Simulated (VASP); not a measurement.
The system is MgS.

```
Mg S
1.0
     0.00000    2.60165    2.60165
     2.60165    0.00000    2.60165
     2.60165    2.60165    0.00000
Mg S
1 1
Direct
  0.00000 0.00000 0.00000
  0.50000 0.50000 0.50000
```

Base run:

| Property | Result |
| --- | --- |
| Program | VASP 6.6.1 |
| Functional | PBE |
| Potentials or basis | VASP PAW PBE potentials, release 64 (Mg, S) |
| Cutoff | 600 eV |
| k mesh | 9 × 9 × 9 |
| Occupations | fermi-dirac, width 0.02 eV |
| Spin | no spin polarisation |

Its results: band gap on the k mesh 2.91 eV (least direct gap 3.71 eV); pressure 0.9 GPa.

Q: The run is repeated on the same cell with these changes: k mesh from 9 × 9 × 9 to 6 × 6 × 6. What comes out?

A: Band gap on the k mesh 2.77 eV (least direct gap 3.71 eV); pressure 0.9 GPa.

Caveats: an odd mesh through Γ misses points on the zone boundary, where band edges can lie (at least some runs).

Run times: of two timed runs behind this (PBE single point; inputs of 2 atoms), the shorter took 11 s of wall time and the longer 16 s, on one MPI rank of Intel Xeon 8481C. Launch command: `mpirun -np 1 vasp_std > vasp.out`. The hosts were shared with other jobs.
